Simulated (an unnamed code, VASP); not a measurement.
# BiOs: VASP beside the unnamed code

The input INCAR:

```
PREC = Accurate
ENCUT = 520
EDIFF = 1E-6
ISMEAR = 0
SIGMA = 0.05
LREAL = F
LASPH = T
NELM = 80
ALGO = Normal
ISIF = 2
LWAVE = F
LCHARG = F
GGA = PS
NBANDS = 18
```

The input KPOINTS:

```
Automatic mesh
0
Gamma
  10 10 10
```

POSCAR

```
BiOs
1.0
    0.0000000000      3.0651463817      3.0651463817
    3.0651463817      0.0000000000      3.0651463817
    3.0651463817      3.0651463817      0.0000000000
Os Bi
1 1
Direct
    0.0000000000      0.0000000000      0.0000000000
    0.2500000000      0.2500000000      0.2500000000
```

Input for the unnamed code:

```yaml
crystal:
  lattice:
    - [0.0, 3.0651463817, 3.0651463817]
    - [3.0651463817, 0.0, 3.0651463817]
    - [3.0651463817, 3.0651463817, 0.0]
  atoms:
    - { symbol: Os, position: [0.0, 0.0, 0.0] }
    - { symbol: Bi, position: [0.25, 0.25, 0.25] }
basis:
  ecutwfc: 420
  ecutrho_ratio: 4
kpoints:
  mp_grid: { grid: [10, 10, 10] }
hamiltonian:
  xc: pbesol
scf:
  occupations: { method: gaussian, width: 0.05 }
output:
  forces: true
  stress: true
  eigenvalues: true
```

Alike in both runs: task single point; functional PBEsol; k mesh 10 × 10 × 10; occupations gaussian, width 0.05 eV; no spin polarisation.

```csv
,VASP,unnamed code
version,VASP 6.6.1,unnamed code
potentials or method,"VASP PAW PBE potentials, release 64 (Os, Bi_d)","scalar-relativistic, plane waves, PAW"
plane-wave cutoff (eV),520,420
valence electrons in the cell,23,31
```

|  | VASP | unnamed code | unnamed code less VASP |
| --- | --- | --- | --- |
| gap on the k mesh at the Fermi level (eV) | none | none | - |
| pressure (GPa) | -3.5 | -3.6 | -0.12 |

VASP's potentials were made for PBE, not for PBEsol. A gap of «none» marks a metal or a gap that the smearing closes. With one functional, cell and mesh, what is left measures potentials, basis and numerics. VASP's potentials hold 23 valence electrons a cell and the unnamed code's 31, so a difference there can come from the potentials and not from the codes.

Spin-orbit coupling is off throughout.

How long it took:

|  | VASP | unnamed code |
| --- | --- | --- |
| wall time | not given | 1.4 s |
| run on | 1 core | 4 threads |
| processor | Intel Xeon 8259CL | not recorded |
| launch command | `mpirun -np 1 vasp_std > vasp.out` | `dft run input.yaml --threads 4 --pin off --max-ram 4096MiB --backend cpu --events-out ev --progress --plain --runs-dir out` |

Each time is that of a single run on a host shared with other jobs, which can slow it. A time includes anything else that the run computed. The unnamed code was a development build.
